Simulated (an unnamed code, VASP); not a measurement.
## One calculation of ZnS, two programs

```xyz
4
Lattice="3.8110 0.0000 0.0000 -1.9055 3.3004 0.0000 0.0000 0.0000 6.1717" Properties=species:S:1:pos:R:3 pbc="T T T"
Zn    0.0000    2.2003    0.0000
Zn    1.9055    1.1001    3.0858
S     0.0000    2.2003    2.3761
S     1.9055    1.1001    5.4619
```

Change from the starting cell: zz strain of -1 %, crystal datasets.

Alike in both runs: task electric field gradients; functional PBE; k mesh 8 × 8 × 5; occupations fermi-dirac, width 0.03 eV; no spin polarisation.

|  | VASP | unnamed code |
| --- | --- | --- |
| version | VASP 6.6.1 | unnamed code |
| potentials or method | VASP PAW PBE potentials, release 64 (Zn, S), cutoff 400 eV | all-electron PAW with datasets made for the crystal, scalar-relativistic |

```csv
,VASP,unnamed code,unnamed code less VASP
gap on the k mesh at the Fermi level (eV),2.28,2.28,-0.001
pressure (GPa),3.0,3.1,+0.08
"traceless stress, the component that is largest in VASP (GPa)",-0.55,-0.54,+0.014
rms of the force components (eV/Å),0.160,0.159,-0.0011
size of Vzz on the site where it differs most (V/Å²),15.1,14.2,-0.86
```

Atom by atom the forces differ by 0.001 eV/Å (rms over components). The unnamed code ran all-electron here, and VASP with PAW potentials.

How long it took:

|  | VASP | unnamed code |
| --- | --- | --- |
| wall time | not given | 15 s |
| run on | 1 core | 1 thread |
| processor | Intel Xeon Platinum 8375C (Ice Lake) | AMD EPYC 7B13 (Zen 3) |
| launch command | `mpirun -np 1 vasp_std > vasp.out` | `dft run input.yaml --threads 1 --pin off --max-ram 4096MiB --backend cpu --events-out ev --progress --plain --runs-dir out` |

Each time is that of a single run on a host shared with other jobs, which can slow it. A run may also have computed things that aren't shown. The unnamed code was a development build.
